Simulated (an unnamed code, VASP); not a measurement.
# In3Sb2As in VASP and in the unnamed code

```
In Sb As
1.0
    -2.82839    2.82839    5.91075
     2.82839   -2.82839    5.91075
     2.82839    2.82839   -5.91075
In Sb As
3 2 1
Direct
  0.50000 0.00000 0.50000
  0.00000 0.50000 0.50000
  0.50000 0.50000 0.00000
  0.75000 0.25000 0.50000
  0.25000 0.75000 0.50000
  0.00000 0.00000 0.00000
```

Alike in both runs: functional PBE; k mesh 4 × 4 × 4; occupations gaussian, width 0.2 eV; no spin polarisation.

The unnamed code relaxed the structure, and its values are those at the end. VASP's run is a single point on that final structure, the one shown.

|  | VASP | unnamed code |
| --- | --- | --- |
| version | VASP 6.6.1 | unnamed code |
| potentials or method | VASP PAW PBE potentials, release 64 (In_d, Sb, As) | scalar-relativistic, plane waves, PAW |
| plane-wave cutoff (eV) | 520 | 420 |
| valence electrons in the cell | 54 | 84 |

|  | VASP | unnamed code | unnamed code less VASP |
| --- | --- | --- | --- |
| gap on the k mesh at the Fermi level (eV) | none | none | - |
| pressure (GPa) | 0.1 | 0.1 | +0.03 |

A gap of «none» marks a metal or a gap that the smearing closes. VASP's potentials hold 54 valence electrons a cell and the unnamed code's 84, so a difference there can come from the potentials and not from the codes.

The k mesh is coarse, so the values compare programs but aren't converged. Neither program's run includes spin-orbit coupling.

Cost of the runs:

- unnamed code: 98 s of wall time on 1 thread of an Arm Neoverse V1, started by `dft run input.yaml --threads 1 --pin off --max-ram 2560MiB --backend cpu --events-out ev --progress --plain --runs-dir out`.

Each time is that of a single run on a shared host, so it is rough. The unnamed code's time covers its whole relaxation, of 11 steps. The unnamed code was a development build. These times show the scale of the cost.
